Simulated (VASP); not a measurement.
Write the native input for VASP 6.6.1 that does the following.

| Property | Result |
| --- | --- |
| Task | single point |
| Functional | PBEsol |
| Potentials or basis | VASP PAW PBE potentials, release 64 (B, P) |
| Cutoff | 520 eV |
| k mesh | 12 × 12 × 1 |
| Occupations | gaussian, width 0.02 eV |
| Spin | no spin polarisation |
| Dipole correction | yes |
| Further INCAR settings | ALGO = Normal; EDIFF = 1e-07; NBANDS = 11 |

The structure of BP (flat sheet) lies in POSCAR:

```
BP
1.0
    3.2003341013      0.0000000000      0.0000000000
   -1.6001670507      2.7715706323      0.0000000000
    0.0000000000      0.0000000000     23.8000000000
B P
1 1
Direct
    0.3333333333      0.6666666667      0.3781512605
    0.6666666667      0.3333333333      0.3781512605
```

The input as run:

INCAR

```
SYSTEM = BP
  PREC = Accurate
  ENCUT = 520
  EDIFF = 1E-7
  ISMEAR = 0
  SIGMA = 0.02
  LREAL = .FALSE.
  LASPH = .TRUE.
  NELM = 100
  ALGO = Normal
  ISIF = 2
  LWAVE = .FALSE.
  LCHARG = .FALSE.
  LDIPOL = .TRUE.
  IDIPOL = 3
  DIPOL = 0.5 0.5 0.378
  GGA = PS
  NBANDS = 11
```

KPOINTS

```
regular mesh
0
G
  12 12 1
  0 0 0
```

Potentials or basis: VASP PAW PBE potentials, release 64 (B, P).

The run is started by

```bash
$ cat potpaw_PBE.64/B/POTCAR potpaw_PBE.64/P/POTCAR > POTCAR
$ mpirun -np 1 vasp_std > vasp.out
```

Results of the run:

| Quantity | Value |
| --- | --- |
| Band gap on the k mesh | 0.87 eV, direct |

Run time: 27 s on 1 thread of Intel(R) Xeon(R) 6975P-C (Granite Rapids), on a shared host, peak memory 0.31 GiB.
